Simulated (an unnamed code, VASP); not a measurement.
Ca: VASP beside the unnamed code

```
Ca
1.0
     0.00000    2.76271   -2.76271
    -2.76271    0.00000    2.76271
     5.52541    5.52541    5.52541
Ca
3
Direct
  0.00000 0.00000 0.00000
  0.33333 0.66667 0.33333
  0.66667 0.33333 0.66667
```

Alike in both runs: task single point; functional PBE; k mesh 11 × 11 × 4; occupations fermi-dirac, width 0.1 eV; no spin polarisation.

|  | VASP | unnamed code |
| --- | --- | --- |
| version | VASP 6.6.1 | unnamed code |
| potentials or method | VASP PAW PBE potentials, release 64 (Ca_sv), cutoff 520 eV | all-electron LAPW, scalar-relativistic |

```tsv
	VASP	unnamed code	unnamed code less VASP
pressure (GPa)	0.0	0.0	-0.01
```

The unnamed code ran all-electron here, and VASP with PAW potentials.

Run times:

- unnamed code: 4.4 s of wall time on 2 threads of an Intel Xeon Platinum 8375C (Ice Lake), started by `dft run input.yaml --threads 2 --pin off --max-ram 5120MiB --backend cpu --events-out ev --progress --plain --runs-dir out`.

Each run was timed once on a shared host, so it is rough. A time includes anything else that the run computed. The unnamed code was a development build.
